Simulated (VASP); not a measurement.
# WC (rocksalt type) (Fm-3m) in VASP: a series of runs

Runs on WC (rocksalt type). Level: PBE. Tasks: single point, relaxation of cell and atoms.

Program: VASP 6.6.1. These are calculated values, not measurements. Logs are shortened: lines on timing, memory, paths and dates and some standing lists are left out, and cuts for length are marked.

## (1) The cell of the first run

It takes space group Fm-3m (No. 225, cubic). The conventional cell has a = 3.735 Å, b = 3.735 Å, c = 3.735 Å, α = 90.00°, β = 90.00°, γ = 90.00°. Within 2.5 Å of W (site symmetry m-3m) lie 6 C at 1.87 Å. C (site symmetry m-3m) has 6 W at 1.87 Å within 2.5 Å.

## (2) Single point, PBE (6.51 Å³/atom)

Input file INCAR:

```
SYSTEM = WC
PREC = Accurate
ENCUT = 600
EDIFF = 1E-6
ISMEAR = -1
SIGMA = 0.1
LREAL = .False.
LASPH = .True.
NELM = 120
ALGO = Normal
ISIF = 2
LWAVE = .False.
LCHARG = .False.
GGA = PE
NBANDS = 16
GGA_COMPAT = .False.
```

Input file KPOINTS:

```
Automatic mesh
0
Gamma
  18 18 18
  0 0 0
```

Input file POSCAR:

```
WC
1.0
    0.0000000000      1.8676687044      1.8676687044
    1.8676687044      0.0000000000      1.8676687044
    1.8676687044      1.8676687044      0.0000000000
W C
1 1
Direct
    0.0000000000      0.0000000000      0.0000000000
    0.5000000000      0.5000000000      0.5000000000
```

Potentials or basis: VASP PAW PBE potentials, release 64 (W_sv, C).

Command:

```sh
$ cat potpaw_PBE.64/W_sv/POTCAR potpaw_PBE.64/C/POTCAR > POTCAR
$ mpirun -np 1 vasp_std > vasp.out
```

OUTCAR:

```text
SYSTEM = WC
   PREC = Accurate
   ENCUT = 600
   EDIFF = 1E-6
   ISMEAR = -1
   LREAL = .False.
   LASPH = .True.
   NELM = 120
   ISIF = 2
   GGA = PE

 ion  position               nearest neighbor table
   1  0.000  0.000  0.000-   2 1.87   2 1.87   2 1.87   2 1.87   2 1.87   2 1.87
   2  0.500  0.500  0.500-   1 1.87   1 1.87   1 1.87   1 1.87   1 1.87   1 1.87

  LATTYP: Found a face centered cubic cell.
 ALAT       =     3.7353374088

  Lattice vectors:

 A1 = (   0.0000000000,   1.8676687044,   1.8676687044)
 A2 = (   1.8676687044,   0.0000000000,   1.8676687044)
 A3 = (   1.8676687044,   1.8676687044,   0.0000000000)

Analysis of symmetry for initial positions (statically):
=====================================================================
 Subroutine PRICEL returns:
 Original cell was already a primitive cell.

 Routine SETGRP: Setting up the symmetry group for a
 face centered cubic supercell.

 Subroutine GETGRP returns: Found 48 space group operations
 (whereof 48 operations were pure point group operations)
 out of a pool of 48 trial point group operations.

The static configuration has the point symmetry O_h .

Analysis of symmetry for dynamics (positions and initial velocities):
=====================================================================
 Subroutine PRICEL returns:
 Original cell was already a primitive cell.

 Routine SETGRP: Setting up the symmetry group for a
 face centered cubic supercell.

 Subroutine GETGRP returns: Found 48 space group operations
 (whereof 48 operations were pure point group operations)
 out of a pool of 48 trial point group operations.

The dynamic configuration has the point symmetry O_h .

 Subroutine INISYM returns: Found 48 space group operations
 (whereof 48 operations are pure point group operations),
 and found     1 'primitive' translations

----------------------------------------------------------------------------------------

                                     Primitive cell

  volume of cell :      13.0296

  direct lattice vectors                    reciprocal lattice vectors
     0.000000000  1.867668704  1.867668704    -0.267713433  0.267713433  0.267713433
     1.867668704  0.000000000  1.867668704     0.267713433 -0.267713433  0.267713433
     1.867668704  1.867668704  0.000000000     0.267713433  0.267713433 -0.267713433

  length of vectors
     2.641282412  2.641282412  2.641282412     0.463693267  0.463693267  0.463693267

  position of ions in fractional coordinates (direct lattice)
     0.000000000  0.000000000  0.000000000
     0.500000000  0.500000000  0.500000000

  ion indices of the primitive-cell ions
   primitive index   ion index
                 1           1
                 2           2

----------------------------------------------------------------------------------------

 KPOINTS: Automatic mesh

Automatic generation of k-mesh.
 Grid dimensions read from file:
 generate k-points for:   18   18   18

 Generating k-lattice:

  Cartesian coordinates                     Fractional coordinates (reciprocal lattice)
    -0.014872968  0.014872968  0.014872968     0.055555556  0.000000000  0.000000000
     0.014872968 -0.014872968  0.014872968     0.000000000  0.055555556  0.000000000
     0.014872968  0.014872968 -0.014872968     0.000000000  0.000000000  0.055555556

  Length of vectors
     0.025760737  0.025760737  0.025760737

  Shift w.r.t. Gamma in fractional coordinates (k-lattice)
     0.000000000  0.000000000  0.000000000

 Subroutine IBZKPT returns following result:
 ===========================================

 Found    195 irreducible k-points:

 Following reciprocal coordinates:
            Coordinates               Weight
  0.000000  0.000000  0.000000      1.000000
  0.055556  0.000000  0.000000      8.000000
  0.111111  0.000000  0.000000      8.000000
  0.166667  0.000000  0.000000      8.000000
  0.222222  0.000000  0.000000      8.000000
  0.277778  0.000000  0.000000      8.000000
[... 16 lines left out ...]
 -0.277778  0.055556  0.000000     24.000000
 -0.222222  0.055556  0.000000     24.000000
 [... further k-points ...]
   k-points           NKPTS =    195   k-points in BZ     NKDIM =    195   number of bands    NBANDS=     16
   number of dos      NEDOS =    301   number of ions     NIONS =      2
   total plane-waves  NPLWV =  13824
   dimension x,y,z NGX =    24 NGY =   24 NGZ =   24
   dimension x,y,z NGXF=    48 NGYF=   48 NGZF=   48
   ions per type =               1   1
   NGX,Y,Z   is equivalent  to a cutoff of  15.11, 15.11, 15.11 a.u.
   NGXF,Y,Z  is equivalent  to a cutoff of  30.21, 30.21, 30.21 a.u.
 SYSTEM =  WC
   PREC   = accura    normal or accurate (medium, high low for compatibility)
   ISTART =      0    job   : 0-new  1-cont  2-samecut
   ICHARG =      2    charge: 1-file 2-atom 10-const
   ISPIN  =      1    spin polarized calculation?
   LNONCOLLINEAR =      F non collinear calculations
   LSORBIT =      F    spin-orbit coupling
   LASPH  =      T    aspherical Exc in radial PAW
   ENCUT  =  600.0 eV  44.10 Ry    6.64 a.u.   5.28  5.28  5.28*2*pi/ulx,y,z
   NELM   =    120;   NELMIN=  2; NELMDL= -5     # of ELM steps
   EDIFF  = 0.1E-05   stopping-criterion for ELM
   LREAL  =      F    real-space projection
   EDIFFG = 0.1E-04   stopping-criterion for IOM
   NSW    =      0    number of steps for IOM
   IBRION =     -1    ionic relax: 0-MD 1-quasi-New 2-CG
   NFREE  =      0    steps in history (QN), initial steepest desc. (CG)
   ISIF   =      2    stress and relaxation
   ISYM   =      2    0-nonsym 1-usesym 2-fastsym
   POTIM  = 0.5000    time-step for ionic-motion
   TEBEG  =    0.0;   TEEND  =   0.0 temperature during run
   PSTRESS=    0.0 pullay stress
   NELECT =      18.0000    total number of electrons
   NUPDOWN=      -1.0000    fix difference up-down
   EMIN   =  10.00;   EMAX   =-10.00  energy-range for DOS
   EFERMI =   0.00;   METHOD = LEGACY
   ISMEAR =    -1;   SIGMA  =   0.10  broadening in eV -4-tet -1-fermi 0-gaus
   EFERMI_NEDOS =   21; number of points for ismear=-14 and -15
   IALGO  =     38    algorithm
   IMIX   =      4    mixing-type and parameters
     AMIX     =   0.40;   BMIX     =  1.00
     AMIX_MAG =   1.60;   BMIX_MAG =  1.00
  volume/ion in A,a.u.               =       6.51        43.96
  Fermi-wavevector in a.u.,A,eV,Ry     =   1.823290  3.445519 45.231039  3.324388
  Thomas-Fermi vector in A             =   2.879266
   LORBIT       =      0    0 simple, 1 ext, 2 COOP (PROOUT), +10 PAW based schemes
   GGA     = PE    functional components
   LHFCALC =     F    Hartree Fock is set to
   AEXX    =    0.0000 exact exchange contribution
   IVDW    =     0    specifies the selected vdW correction
   LEPSILON=     F    determine dielectric tensor
   LRPA    =     F    only Hartree local field effects (RPA)
 non-spin polarized calculation
  energy-cutoff  :      600.00
  volume of cell :       13.03
 maximum number of plane-waves:       448
 NGX is ok and might be reduce to    24

 number of electron      18.0000001 magnetization

 Free energy of the ion-electron system (eV)
  ---------------------------------------------------
  ext. energy  EPLUGINS =         0.00000000
  ---------------------------------------------------
  free energy    TOTEN  =       -13.55500598 eV

  energy without entropy =      -13.53953857  energy(sigma->0) =      -13.54727228

 E-fermi :  21.0112     XC(G=0): -16.6018

 val. band max:       20.9858108087   @ k =   0.3333   0.1111   0.0556
 cond. band min:      21.0297588960   @ k =   0.2222   0.1111   0.0556
 fundamental gap:      0.0439480873
 Fermi energy:        21.0111766530

 k-point     1 :       0.0000    0.0000    0.0000
  band No.  band energies     occupation
      1     -54.4151      2.00000
      2     -17.9663      2.00000
      3     -17.9663      2.00000
      4     -17.9663      2.00000
      5       1.2379      2.00000
      6      15.9419      2.00000
[... 8 lines left out ...]
     15      34.0496      0.00000
     16      55.5191      0.00000

 k-point     2 :       0.0556    0.0000    0.0000
  band No.  band energies     occupation
      1     -54.4048      2.00000
      2     -18.0779      2.00000
      3     -17.9751      2.00000
      4     -17.9751      2.00000
      5       1.4222      2.00000
      6      15.5066      2.00000
[... 8 lines left out ...]
     15      34.1813      0.00000
     16      53.8480      0.00000

 k-point     3 :       0.1111    0.0000    0.0000
  band No.  band energies     occupation
      1     -54.3751      2.00000
      2     -18.3904      2.00000
      3     -18.0004      2.00000
      4     -18.0004      2.00000
      5       1.9458      2.00000
      6      14.5609      2.00000
[... 8 lines left out ...]
     15      34.5277      0.00000
     16      51.1221      0.00000

 k-point     4 :       0.1667    0.0000    0.0000
  band No.  band energies     occupation
      1     -54.3292      2.00000
      2     -18.8461      2.00000
      3     -18.0389      2.00000
      4     -18.0389      2.00000
      5       2.7274      2.00000
      6      13.5032      2.00000
[... 8 lines left out ...]
     15      34.9403      0.00000
     16      48.5428      0.00000
[... 324 lines left out ...]
 k-point    22 :      -0.3333    0.0556    0.0000
  band No.  band energies     occupation
      1     -54.1311      2.00000
      2     -20.4842      2.00000
      3     -18.3140      2.00000
      4     -18.1603      2.00000
      5       5.7948      2.00000
      6      10.2250      2.00000
[... 8 lines left out ...]
     15      39.1009      0.00000
     16      40.7257      0.00000

 k-point    23 :      -0.2778    0.0556    0.0000
  band No.  band energies     occupation
      1     -54.1854      2.00000
      2     -20.0559      2.00000
      3     -18.2768      2.00000
      4     -18.1065      2.00000
      5       5.0177      2.00000
      6      10.9953      2.00000
[... 8 lines left out ...]
     15      38.6194      0.00000
     16      41.4624      0.00000

 k-point    24 :      -0.2222    0.0556    0.0000
  band No.  band energies     occupation
      1     -54.2452      2.00000
      2     -19.5563      2.00000
      3     -18.2257      2.00000
      4     -18.0546      2.00000
      5       4.1001      2.00000
      6      11.9388      2.00000
[... 8 lines left out ...]
     15      36.3688      0.00000
     16      43.7131      0.00000

 [... further k-points ...]

------------------------ aborting loop because EDIFF is reached ----------------------------------------

  FORCE on cell =-STRESS in cart. coord.  units (eV):
  Direction    XX          YY          ZZ          XY          YZ          ZX
  --------------------------------------------------------------------------------------
  -------------------------------------------------------------------------------------
  Total       39.3901186     39.3901186     39.3901186     -0.0000000      0.0000000     -0.0000000
  in kB     4843.6008878   4843.6008878   4843.6008878     -0.0000000      0.0000000     -0.0000000
  external PRESSURE =    4843.6008878 kB  Pullay stress =       0.0000000 kB

 VOLUME and BASIS-vectors are now :
 -----------------------------------------------------------------------------
  energy-cutoff  :      600.00
  volume of cell :       13.03
      direct lattice vectors                 reciprocal lattice vectors
     0.000000000  1.867668704  1.867668704    -0.267713433  0.267713433  0.267713433
     1.867668704  0.000000000  1.867668704     0.267713433 -0.267713433  0.267713433
     1.867668704  1.867668704  0.000000000     0.267713433  0.267713433 -0.267713433

 POSITION                                       TOTAL-FORCE (eV/Angst)
 -----------------------------------------------------------------------------------
      0.00000      0.00000      0.00000        -0.000000      0.000000      0.000000
      1.86767      1.86767      1.86767         0.000000     -0.000000      0.000000
 -----------------------------------------------------------------------------------
    total drift:                                0.000000     -0.000000     -0.000000

  FREE ENERGIE OF THE ION-ELECTRON SYSTEM (eV)
  ---------------------------------------------------
  free  energy   TOTEN  =       -13.5550059841 eV

  energy  without entropy=      -13.5395385666  energy(sigma->0) =      -13.54727228
```

Run time: 33 s. Hardware: 1 thread of Intel Xeon 8481C, shared host; peak memory 0.18 GiB.

Results:

- Free energy: -13.5550 eV
- Pressure: 484.4 GPa
- Band gap on the k mesh: zero (bands 9 and 10 overlap by 6.34 eV)

Caveat: the cell stands under pressure; spin-orbit coupling is left out, which moves the levels of the heavy elements.

## (3) Relaxation of cell and atoms, PBE

This run uses another cell than the first one, of 10.00 Å³/atom.

Input file INCAR:

```
SYSTEM = WC
ALGO = Normal
EDIFF = 1E-7
EDIFFG = -0.005
ENCUT = 600
GGA = PE
GGA_COMPAT = .FALSE.
IBRION = 2
ISIF = 3
ISMEAR = -1
LASPH = .TRUE.
LCHARG = .FALSE.
LREAL = .FALSE.
LWAVE = .FALSE.
NELM = 120
NELMIN = 4
NSW = 60
PREC = Accurate
SIGMA = 0.1
```

Input file KPOINTS:

```
k-points
0
G
  16 16 16
  0 0 0
```

Input file POSCAR:

```
WC
1.0
    0.0000000000      2.1544346900      2.1544346900
    2.1544346900      0.0000000000      2.1544346900
    2.1544346900      2.1544346900      0.0000000000
W C
1 1
Direct
    0.0000000000      0.0000000000      0.0000000000
    0.5000000000      0.5000000000      0.5000000000
```

Potentials or basis: VASP PAW PBE potentials, release 64 (W_sv, C).

Command:

```sh
$ cat potpaw_PBE.64/W_sv/POTCAR potpaw_PBE.64/C/POTCAR > POTCAR
$ mpirun -np 1 vasp_std > vasp.out
```

It took 84 s on 1 thread of Intel Xeon 8481C, shared host; peak memory 0.19 GiB.

Results (log left out):

- Free energy: -21.5708 eV
- Relaxed volume: 10.53 Å³/atom
- Relaxed cell: a = 3.100 Å, b = 3.100 Å, c = 3.100 Å, α = 60.00°, β = 60.00°, γ = 60.00°
- Space group after relaxing (to 0.1 Å): Fm-3m (No. 225)
- Energy gained by relaxing: 33.5 meV/atom
- Ionic steps: 4
- Pressure after relaxing: -0.1 GPa

Step by step:
```csv
step,energy change (eV),largest force (eV/Å),pressure (GPa),volume (Å³)
1,0.0000,0.0000,21.14,20.00
2,0.3166,0.0000,-36.27,24.07
3,-0.0668,0.0000,-0.95,21.12
4,-0.0670,0.0000,-0.07,21.07
```

Final structure:
```
W C
1.0
     0.00000    2.19213    2.19213
     2.19213    0.00000    2.19213
     2.19213    2.19213    0.00000
W C
1 1
Direct
  0.00000 0.00000 0.00000
  0.50000 0.50000 0.50000
```

Levels at points of the mesh, in eV from the Fermi level:
| k point | band 6 | band 7 | band 8 | band 9 | band 10 | band 11 | band 12 | band 13 |
| --- | --- | --- | --- | --- | --- | --- | --- | --- |
| (0.00, 0.00, 0.00) | -2.75 | -2.75 | -2.75 | -1.07 | -1.07 | -1.07 | -0.96 | -0.96 |
| (0.50, 0.00, 0.00) | -9.80 | -6.58 | -6.58 | 1.05 | 1.05 | 2.33 | 4.92 | 8.78 |
| (0.50, 0.50, 0.00) | -5.77 | -5.60 | -2.51 | -2.51 | 0.85 | 2.27 | 2.27 | 5.44 |

Caveat: the highest band is partly filled, so the run has too few bands; spin-orbit coupling is left out, which moves the levels of the heavy elements.

The gap in the log of VASP goes by the Fermi energy; the results here count the filled bands.